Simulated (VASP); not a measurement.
Here is a VASP 6.6.1 calculation.

INCAR

```
SYSTEM = TaIO
ALGO = Normal ; EDIFF = 1E-6
ENCUT = 520 ; GGA = CA
GGA_COMPAT = .FALSE. ; ISIF = 2
ISMEAR = 0 ; LASPH = .TRUE.
LCHARG = .TRUE. ; LELF = .TRUE.
LREAL = .FALSE. ; LVHAR = .TRUE.
LWAVE = .FALSE. ; NBANDS = 33
NELM = 120 ; PREC = Accurate
SIGMA = 0.1
```

Contents of KPOINTS:

```
k-points
0
G
  4 4 2
  0 0 0
```

Contents of POSCAR:

```
TaIO
1.0
    3.7739310000      0.0577110000     -0.0177720000
    0.0577110000      3.5937070000     -0.0332920000
   -0.0403300000     -0.0755510000      8.8573450000
O Ta I
2 2 2
Direct
   -0.0261344403      1.1085925894     -0.0081970609
    0.4688482428      0.5623804066      0.9833239125
    0.9522591519      0.5961990176      0.1242393976
    0.4705604385      0.0294973828      0.8644420904
    0.0140529514      0.5067165866      0.6756754262
    0.4787857403      0.9632330885      0.3114677069
```

Potentials or basis: VASP PAW LDA potentials, release 64 (O, Ta_pv, I).

Run with:

```sh
$ cat potpaw_LDA.64/O/POTCAR potpaw_LDA.64/Ta_pv/POTCAR potpaw_LDA.64/I/POTCAR > POTCAR
$ mpirun -np 1 vasp_std > vasp.out
```

Predict the pressure.

-8.7 GPa.

What does it give for the band gap on the k mesh?

Zero (bands 24 and 25 overlap by 0.43 eV).

What does it give for the largest force?

1.869 eV/Å.

Forces in eV/Å, atoms in the order of the input:
```
O   -0.021 -1.053  0.059
O   -0.401 -0.896  0.455
Ta   0.401  0.498 -1.756
Ta   0.566  1.138  0.950
I   -0.203  0.140  0.620
I   -0.342  0.173 -0.328
```

Caveat: the k points lie up to 0.44 Å⁻¹ apart; spin-orbit coupling is left out, which moves the levels of the heavy elements; forces of over 1 eV/Å act on the atoms, so gaps and moduli don't describe the material at rest.

Cost: the LDA single point behind this (6 atoms in its input) took 2.1 min of wall time on one MPI rank of Intel Xeon (Emerald Rapids). The host was shared with other jobs, which can slow a run.
